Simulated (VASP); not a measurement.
# AlAs in VASP: notebook

The runs below take AlAs through single point, with PBE+D3(BJ).

All numbers are computed with VASP 6.6.1; they aren't measurements. Logs are shortened: lines on timing, memory, paths and dates and some standing lists are left out, and cuts for length are marked.

**1. The cell of the first run**

The cell holds a slab with vacuum, 4 atoms: a = 4.038 Å, b = 4.038 Å, c = 18.417 Å, α = 90.00°, β = 90.00°, γ = 120.00°.

**2. Single point, PBE+D3(BJ) (layers slid over each other, then relaxed in part)**

Input file INCAR:

```
SYSTEM = AlAs
PREC = Accurate ; ENCUT = 400
EDIFF = 1E-6 ; ISMEAR = 0
SIGMA = 0.05 ; LREAL = .False.
LASPH = .True. ; NELM = 120
ALGO = Normal ; ISIF = 2
LWAVE = .False. ; LCHARG = .True.
LDIPOL = .True. ; IDIPOL = 3
DIPOL = 0.5 0.5 0.344 ; GGA = PE
IVDW = 12 ; LELF = .True.
LVHAR = .True. ; LVACPOTAV = .True.
NBANDS = 16 ; GGA_COMPAT = .False.
NELMDL = -8
```

Input file KPOINTS:

```
Automatic mesh
0
Gamma
  9 9 1
  0 0 0
```

Input file POSCAR:

```
AlAs
1.0
    4.0381638297      0.0000000000      0.0000000000
   -2.0190819148      3.4971524611      0.0000000000
    0.0000000000      0.0000000000     18.4172773816
Al As
2 2
Direct
    0.3333333333      0.6666666666      0.2794318827
    1.0000000000      0.5000000000      0.4084003384
    0.6666666667      0.3333333333      0.2443357890
    0.6666666667      0.8333333334      0.4434892651
```

Potentials or basis: VASP PAW PBE potentials, release 64 (Al, As).

Command:

```bash
> cat potpaw_PBE.64/Al/POTCAR potpaw_PBE.64/As/POTCAR > POTCAR
> mpirun -np 1 vasp_std > vasp.out
```

OUTCAR:

```text
SYSTEM = AlAs
   PREC = Accurate
   ENCUT = 400
   EDIFF = 1E-6
   ISMEAR = 0
   LREAL = .False.
   LASPH = .True.
   NELM = 120
   ISIF = 2
   GGA = PE
   IVDW = 12
   NELMDL = -8
 IVDW          = 12

 ion  position               nearest neighbor table
   1  0.333  0.667  0.279-   3 2.42   3 2.42   3 2.42   2 2.65
   2  0.000  0.500  0.408-   4 2.42   4 2.42   4 2.42   1 2.65
   3  0.667  0.333  0.244-   1 2.42   1 2.42   1 2.42
   4  0.667  0.833  0.443-   2 2.42   2 2.42   2 2.42

  LATTYP: Found a hexagonal cell.
 ALAT       =     4.0381638297
 C/A-ratio  =     4.5608049000

  Lattice vectors:

 A1 = (   4.0381638297,   0.0000000000,   0.0000000000)
 A2 = (  -2.0190819148,   3.4971524611,   0.0000000000)
 A3 = (   0.0000000000,   0.0000000000,  18.4172773816)

Analysis of symmetry for initial positions (statically):
=====================================================================
 Subroutine PRICEL returns:
 Original cell was already a primitive cell.

 Routine SETGRP: Setting up the symmetry group for a
 hexagonal supercell.

 Subroutine GETGRP returns: Found  4 space group operations
 (whereof  2 operations were pure point group operations)
 out of a pool of 24 trial point group operations.

The static configuration has the point symmetry C_1h.
 The point group associated with its full space group is C_2h.

Analysis of symmetry for dynamics (positions and initial velocities):
=====================================================================
 Subroutine PRICEL returns:
 Original cell was already a primitive cell.

 Routine SETGRP: Setting up the symmetry group for a
 hexagonal supercell.

 Subroutine GETGRP returns: Found  4 space group operations
 (whereof  2 operations were pure point group operations)
 out of a pool of 24 trial point group operations.

The dynamic configuration has the point symmetry C_1h.
 The point group associated with its full space group is C_2h.

 Subroutine INISYM returns: Found  4 space group operations
 (whereof  2 operations are pure point group operations),
 and found     1 'primitive' translations

----------------------------------------------------------------------------------------

                                     Primitive cell

  volume of cell :     260.0902

  direct lattice vectors                    reciprocal lattice vectors
[... 96 lines left out ...]
   ISIF   =      2    stress and relaxation
   ISYM   =      2    0-nonsym 1-usesym 2-fastsym
   POTIM  = 0.5000    time-step for ionic-motion
   TEBEG  =    0.0;   TEEND  =   0.0 temperature during run
   PSTRESS=    0.0 pullay stress
   NELECT =      16.0000    total number of electrons
   NUPDOWN=      -1.0000    fix difference up-down
   EMIN   =  10.00;   EMAX   =-10.00  energy-range for DOS
   EFERMI =   0.00;   METHOD = LEGACY
   ISMEAR =     0;   SIGMA  =   0.05  broadening in eV -4-tet -1-fermi 0-gaus
   EFERMI_NEDOS =   21; number of points for ismear=-14 and -15
   IALGO  =     38    algorithm
   IMIX   =      4    mixing-type and parameters
     AMIX     =   0.40;   BMIX     =  1.00
     AMIX_MAG =   1.60;   BMIX_MAG =  1.00
  volume/ion in A,a.u.               =      65.02       438.79
  Fermi-wavevector in a.u.,A,eV,Ry     =   0.646259  1.221253  5.682489  0.417651
  Thomas-Fermi vector in A             =   1.714184
   LORBIT       =      0    0 simple, 1 ext, 2 COOP (PROOUT), +10 PAW based schemes
   GGA     = PE    functional components
   LHFCALC =     F    Hartree Fock is set to
   AEXX    =    0.0000 exact exchange contribution
   IVDW    =    12    specifies the selected vdW correction
   LEPSILON=     F    determine dielectric tensor
   LRPA    =     F    only Hartree local field effects (RPA)
 non-spin polarized calculation
 Gauss-broadening in eV      SIGMA  =   0.05
  energy-cutoff  :      400.00
  volume of cell :      260.09
 maximum number of plane-waves:      4789
   NGX = 13   NGY = 13   NGZ = 61

 dipolmoment           0.000000      0.000000     -0.000004 electrons x Angstroem

 number of electron      15.9999999 magnetization

 dipolmoment           0.000000      0.000000      0.000759 electrons x Angstroem

 Free energy of the ion-electron system (eV)
  ---------------------------------------------------
  ext. energy  EPLUGINS =         0.00000000
  ---------------------------------------------------
  free energy    TOTEN  =       -17.16709530 eV

  energy without entropy =      -17.16709530  energy(sigma->0) =      -17.16709530

 E-fermi :  -1.9515     XC(G=0):  -3.8494

 val. band max:       -2.1645855312   @ k =   0.3333   0.1111   0.0000
 cond. band min:      -1.7414013842   @ k =   0.4444   0.0000   0.0000
 fundamental gap:      0.4231841470
 Fermi energy:        -1.9515204776

 k-point     1 :       0.0000    0.0000    0.0000
  band No.  band energies     occupation
      1     -13.5775      2.00000
      2     -12.9158      2.00000
      3      -6.3283      2.00000
      4      -2.9896      2.00000
      5      -2.9222      2.00000
      6      -2.7937      2.00000
[... 433 lines left out ...]
      3      -7.8112      2.00000
      4      -6.8455      2.00000
      5      -5.3682      2.00000
      6      -4.9342      2.00000
[... 8 lines left out ...]
     15       4.5785      0.00000
     16       4.9111      0.00000

 [... further k-points ...]

------------------------ aborting loop because EDIFF is reached ----------------------------------------

 Edisp (eV)   -0.86044

 E8    (eV) :    -0.3948

  FORCE on cell =-STRESS in cart. coord.  units (eV):
  Direction    XX          YY          ZZ          XY          YZ          ZX
  --------------------------------------------------------------------------------------
  -------------------------------------------------------------------------------------
  Total      -0.78833     0.26069    -0.00350    -0.90847    -1.50330    -2.60379
  in kB      -4.85618     1.60584    -0.02159    -5.59627    -9.26046   -16.03959
  external pressure =       -1.09 kB  Pullay stress =        0.00 kB

 VOLUME and BASIS-vectors are now :
 -----------------------------------------------------------------------------
  energy-cutoff  :      400.00
  volume of cell :      260.09
      direct lattice vectors                 reciprocal lattice vectors
     4.038163830  0.000000000  0.000000000     0.247637303  0.142973464  0.000000000
    -2.019081915  3.497152461  0.000000000     0.000000000  0.285946927  0.000000000
     0.000000000  0.000000000 18.417277382     0.000000000  0.000000000  0.054296842

 POSITION                                       TOTAL-FORCE (eV/Angst)
 -----------------------------------------------------------------------------------
      0.00000      2.33143      5.14637         0.529265      0.305572      0.014494
     -1.00954      1.74858      7.52162        -0.529265     -0.305572     -0.014494
      2.01908      1.16572      4.50000         0.367257      0.212036     -0.014401
      1.00954      2.91429      8.16786        -0.367257     -0.212036      0.014401
 -----------------------------------------------------------------------------------
    total drift:                               -0.000080     -0.000046      0.055042

  FREE ENERGIE OF THE ION-ELECTRON SYSTEM (eV)
  ---------------------------------------------------
  free  energy   TOTEN  =       -18.0275311376 eV

  energy  without entropy=      -18.0275311375  energy(sigma->0) =      -18.02753114

 vacuum level on the upper side and lower side of the slab         3.250         3.241
```

OSZICAR:

```text
N       E                     dE             d eps       ncg     rms          rms(c)
DAV:   1     0.648986913348E+02    0.64899E+02   -0.41295E+03   800   0.565E+02
DAV:   2    -0.104164271586E+02   -0.75315E+02   -0.68464E+02  1144   0.115E+02
DAV:   3    -0.173539189357E+02   -0.69375E+01   -0.68153E+01  1112   0.370E+01
[... 15 lines left out ...]
DAV:  19    -0.171670421130E+02   -0.84972E-04   -0.51605E-06  1096   0.699E-03    0.120E-03
DAV:  20    -0.171670739703E+02   -0.31857E-04   -0.18259E-06  1024   0.373E-03    0.103E-03
DAV:  21    -0.171670911285E+02   -0.17158E-04   -0.12242E-06   944   0.276E-03    0.277E-04
DAV:  22    -0.171670946585E+02   -0.35300E-05   -0.17564E-07   792   0.114E-03    0.123E-04
DAV:  23    -0.171670953026E+02   -0.64404E-06   -0.47265E-08   888   0.510E-04
   1 F= -.18027531E+02 E0= -.18027531E+02  d E =-.330076E-10
```

stdout:

```text
POSCAR found type information on POSCAR AlAs
 POSCAR found :  2 types and       4 ions
 scaLAPACK will be used
 LDA part: xc-table for (Slater+PW92), standard interpolation
 POSCAR, INCAR and KPOINTS ok, starting setup
 FFT: planning ... GRIDC
 FFT: planning ... GRID_SOFT
 FFT: planning ... GRID
 WAVECAR not read
 entering main loop
 -----------------------------------------------------------------------------
|                                                                             |
|           W    W    AA    RRRRR   N    N  II  N    N   GGGG   !!!           |
|           W    W   A  A   R    R  NN   N  II  NN   N  G    G  !!!           |
|           W    W  A    A  R    R  N N  N  II  N N  N  G       !!!           |
|           W WW W  AAAAAA  RRRRR   N  N N  II  N  N N  G  GGG   !            |
|           WW  WW  A    A  R   R   N   NN  II  N   NN  G    G                |
|           W    W  A    A  R    R  N    N  II  N    N   GGGG   !!!           |
|                                                                             |
|     Did not find any points to average over, which means that no vacuum     |
|     field-free region was found. Please increase the size of  your cell     |
|     in the dimension of the dipole correction to obtain accurate            |
|     workfunction values.                                                    |
|                                                                             |
 -----------------------------------------------------------------------------
```

Wall time 5 min (1 thread of Intel Xeon (Emerald Rapids), shared host); peak memory 0.32 GiB.

What came out:

```
Free energy                : -18.0275 eV
Largest force              : 0.611 eV/Å
Band gap on the k mesh     : 0.42 eV (least direct gap 0.58 eV)
Dispersion energy per atom : -0.215 eV
```

Forces in eV/Å, atoms in the order of the input:
```
Al   0.529  0.306  0.014
Al  -0.529 -0.306 -0.014
As   0.367  0.212 -0.014
As  -0.367 -0.212  0.014
```

Caveat: the cell differs from its parent crystal (layers slid over each other, then relaxed in part); semilocal functionals underestimate gaps, and a narrow one can read as zero.

**3. Single point, PBE+D3(BJ) (layers slid over each other, then relaxed in part)**

Input file INCAR:

```
SYSTEM = AlAs
PREC     = Accurate       ! precision mode
ENCUT    = 400            ! plane-wave cutoff, eV
EDIFF    = 1E-6           ! SCF threshold, eV
ISMEAR   = 0              ! smearing method
SIGMA    = 0.05           ! smearing width, eV
LREAL    = .FALSE.        ! projectors in reciprocal space
LASPH    = .TRUE.         ! aspherical terms in the spheres
NELM     = 120            ! most SCF steps
ALGO     = Normal         ! electronic algorithm
ISIF     = 2              ! what is computed and relaxed
LWAVE    = .FALSE.        ! write WAVECAR
LCHARG   = .TRUE.         ! write CHGCAR
LDIPOL   = .TRUE.       
IDIPOL   = 3            
DIPOL    = 0.5 0.5 0.341
GGA      = PE             ! functional
IVDW     = 12             ! dispersion correction
LELF     = .TRUE.         ! ELF
LVHAR    = .TRUE.       
LVACPOTAV= .TRUE.       
NBANDS   = 16             ! bands
GGA_COMPAT= .FALSE.      
NELMDL   = -8
```

Input file KPOINTS:

```
Automatic mesh
0
G
  9 9 1
  0 0 0
```

Input file POSCAR:

```
AlAs
1.0
    4.0381638297      0.0000000000      0.0000000000
   -2.0190819148      3.4971524611      0.0000000000
    0.0000000000      0.0000000000     18.4172773816
Al As
2 2
Direct
    0.3333333334      0.6666666667      0.2872541920
    0.8333333334      0.6666666667      0.3954428228
    0.6666666667      0.3333333333      0.2443357890
    0.5000000000      1.0000000000      0.4383533444
```

Potentials or basis: VASP PAW PBE potentials, release 64 (Al, As).

Command:

```bash
> cat potpaw_PBE.64/Al/POTCAR potpaw_PBE.64/As/POTCAR > POTCAR
> mpirun -np 1 vasp_std > vasp.out
```

It took 2 min on 1 thread of Intel Xeon 8481C, shared host; peak memory 0.32 GiB.

Results (log left out):

```
Free energy                : -18.1598 eV
Largest force              : 0.760 eV/Å
Band gap on the k mesh     : 0.81 eV (least direct gap 1.49 eV)
Dispersion energy per atom : -0.221 eV
```

Forces in eV/Å, atoms in the order of the input:
```
Al   0.000  0.502  0.017
Al   0.000 -0.502 -0.017
As   0.000  0.760 -0.020
As   0.000 -0.760  0.020
```

Levels at points of the mesh, in eV from the valence-band top:
```tsv
k point	band 4	band 5	band 6	band 7	band 8	band 9	band 10	band 11	band 12	band 13
(0.00, 0.00, 0.00)	-1.01	-0.83	-0.66	-0.57	-0.39	1.69	1.99	3.27	3.71	3.77
```

Caveat: the cell differs from its parent crystal (layers slid over each other, then relaxed in part).
